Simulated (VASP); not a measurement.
# InSb: electric field gradients with PBE

The system is InSb.

```
In Sb
1.0
     0.00000    3.31661    3.31661
     3.31661    0.00000    3.31661
     3.31661    3.31661    0.00000
In Sb
1 1
Direct
  0.00000 0.00000 0.00000
  0.25000 0.25000 0.25000
```

```
Program                : VASP 6.6.1
Task                   : electric field gradients
Functional             : PBE
Potentials or basis    : VASP PAW PBE potentials, release 64 (In_d, Sb)
Cutoff                 : 400 eV
k mesh                 : 4 × 4 × 4
Occupations            : gaussian, width 0.1 eV
Spin                   : no spin polarisation
Dipole correction      : no
Further INCAR settings : ALGO = Normal; EDIFF = 1e-08; NBANDS = 16
```

```yaml
Pressure: 0.4 GPa
Band_gap_on_the_k_mesh: zero (filled and empty bands touch)
Largest_electric_field_gradient_by_atom: under 0.05 V/Å² on every atom
```

Levels at points of the mesh, in eV from the Fermi level:
| k point | band 6 | band 7 | band 8 | band 9 | band 10 | band 11 | band 12 | band 13 |
| --- | --- | --- | --- | --- | --- | --- | --- | --- |
| (0.00, 0.00, 0.00) | -10.32 | -0.62 | -0.03 | -0.03 | -0.03 | 2.91 | 2.91 | 2.91 |
| (0.50, 0.00, 0.00) | -9.12 | -5.35 | -0.94 | -0.94 | 0.38 | 3.75 | 3.75 | 6.08 |
| (0.50, 0.50, 0.00) | -8.59 | -5.67 | -2.08 | -2.08 | 1.32 | 1.42 | 7.69 | 7.69 |

It took 20 s on 1 thread of Intel Xeon 8259CL (shared host), peak memory 0.17 GiB.

Caveat: the k points lie up to 0.41 Å⁻¹ apart; semilocal functionals underestimate gaps, and a narrow one can read as zero; spin-orbit coupling is left out, which moves the levels of the heavy elements.
